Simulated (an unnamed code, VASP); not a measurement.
Ge5H12 in VASP and in the unnamed code

```
Ge H
1.0
    14.10000    0.00000    0.00000
     0.00000   14.40000    0.00000
     0.00000    0.00000   13.30000
Ge H
5 12
Direct
  0.57365 0.33186 0.60439
  0.44666 0.64977 0.50157
  0.54595 0.54500 0.40348
  0.65296 0.44777 0.50156
  0.32827 0.57210 0.60438
  0.51505 0.37863 0.68789
  0.50638 0.27287 0.53928
  0.64702 0.26706 0.65367
  0.51043 0.71013 0.56973
  0.39552 0.71615 0.42806
  0.48154 0.48193 0.33885
  0.60615 0.60394 0.33005
  0.72073 0.39767 0.42805
  0.71462 0.51021 0.56970
  0.37602 0.51472 0.68788
  0.26803 0.50625 0.53925
  0.26209 0.64395 0.65366
```

Alike in both runs: functional PBE; k mesh 1 × 1 × 1; occupations gaussian, width 0.05 eV; no spin polarisation.

The unnamed code relaxed the structure, and its values are those at the end. VASP's run is a single point on that final structure, the one shown.

|  | VASP | unnamed code |
| --- | --- | --- |
| version | VASP 6.6.1 | unnamed code |
| potentials or method | VASP PAW PBE potentials, release 64 (Ge_d, H) | scalar-relativistic, plane waves, PAW |
| plane-wave cutoff (eV) | 520 | 420 |
| valence electrons in the cell | 82 | 82 |

```csv
,VASP,unnamed code,unnamed code less VASP
gap on the k mesh at the Fermi level (eV),5.13,5.12,-0.006
rms of the force components (eV/Å),0.020,0.005,-0.0144
```

The unnamed code's warnings: xc potential rough in thin density.

Time and hardware:

|  | VASP | unnamed code |
| --- | --- | --- |
| wall time | not given | 48 s |
| run on | 1 core | 4 threads |
| processor | Intel Xeon Platinum 8124M (Skylake/Cascade Lake) | Arm Neoverse V1 |
| launch command | `mpirun -np 1 vasp_gam > vasp.out` | `dft run input.yaml --threads 4 --pin off --max-ram 11264MiB --backend cpu --events-out ev --progress --plain --runs-dir out` |

Each time is that of a single run on a host shared with other jobs, which can slow it. The unnamed code's time covers its whole relaxation, of 10 steps. The unnamed code was a development build.
